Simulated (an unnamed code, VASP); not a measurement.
# CuI in VASP and in the unnamed code

```
Cu I
1.0
     0.00000    3.03871    3.03871
     3.03871    0.00000    3.03871
     3.03871    3.03871    0.00000
Cu I
1 1
Direct
  0.00000 0.00000 0.00000
  0.25000 0.25000 0.25000
```

Alike in both runs: functional PBE; k mesh 8 × 8 × 8; occupations gaussian, width 0.02 eV; no spin polarisation.

The unnamed code relaxed the structure, and its values are those at the end. VASP's run is a single point on that final structure, the one shown.

|  | VASP | unnamed code |
| --- | --- | --- |
| version | VASP 6.6.1 | unnamed code |
| potentials or method | VASP PAW PBE potentials, release 64 (Cu, I) | scalar-relativistic, plane waves, PAW |
| plane-wave cutoff (eV) | 600 | 600 |
| valence electrons in the cell | 18 | 36 |

The unnamed code gave:

| Item | Value |
| --- | --- |
| gap on the k mesh at the Fermi level (eV) | 1.10 |
| least direct gap on the mesh (eV) | 1.10 |
| pressure (GPa) | 0.0 |

Question: Which values does VASP return?

Answer: gap on the k mesh at the Fermi level (eV): 1.12; least direct gap on the mesh (eV): 1.12; pressure (GPa): 0.0.

VASP's potentials hold 18 valence electrons a cell and the unnamed code's 36, so a difference there can come from the potentials and not from the codes.

Spin-orbit coupling is off throughout.

How long it took:

|  | VASP | unnamed code |
| --- | --- | --- |
| wall time | not given | 7 s |
| run on | 1 core | 4 threads |
| processor | Intel Xeon (Emerald Rapids) | Intel Xeon 6975P-C (Granite Rapids) |
| launch command | `mpirun -np 1 vasp_std > vasp.out` | `dft run input.yaml --threads 4 --pin off --max-ram 10240MiB --backend cpu --events-out ev --progress --plain --runs-dir out` |

Each time is that of a single run on a shared host, so it is rough. The unnamed code's time covers its whole relaxation, of 4 steps. The unnamed code was a development build. These times show the scale of the cost.
